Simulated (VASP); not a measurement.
Set up this calculation in VASP 6.6.1, as the native input.

- Task: single point
- Functional: PBEsol
- Potentials or basis: VASP PAW PBE potentials, release 64 (Sn_d)
- Cutoff: 520 eV
- k mesh: 6 × 4 × 1
- Occupations: fermi-dirac, width 0.02 eV
- Spin: no spin polarisation
- Dipole correction: yes
- Further INCAR settings: ALGO = Normal; EDIFF = 1e-07; NBANDS = 36

The structure of Sn lies in POSCAR:

```
Sn
1.0
    4.6230980580      0.0000000000      0.0000000000
    0.0000000000      6.5380479738      0.0000000000
    0.0000000000      0.0000000000     18.3115000000
Sn
4
Direct
    0.0000000000      0.3751645376      0.4380254273
    0.5000000000      0.1248354624      0.4380254273
    0.5000000000      0.8751645451      0.5619745727
    0.0000000000      0.6248354549      0.5619745727
```

The input as run:

INCAR

```
ALGO = Normal
DIPOL = 0.5 0.5 0.500
EDIFF = 1E-7
ENCUT = 520
GGA = PS
IDIPOL = 3
ISIF = 2
ISMEAR = -1
LASPH = T
LCHARG = F
LDIPOL = T
LREAL = F
LWAVE = F
NBANDS = 36
NELM = 60
PREC = Accurate
SIGMA = 0.02
```

KPOINTS

```
k-points
0
Gamma
  6 4 1
```

Potentials or basis: VASP PAW PBE potentials, release 64 (Sn_d).

Command:

```bash
$ cat potpaw_PBE.64/Sn_d/POTCAR > POTCAR
$ mpirun -np 1 vasp_std > vasp.out
```

Run time: 4.1 min on 1 thread of Intel Xeon 8481C (shared host), peak memory 0.6 GiB.
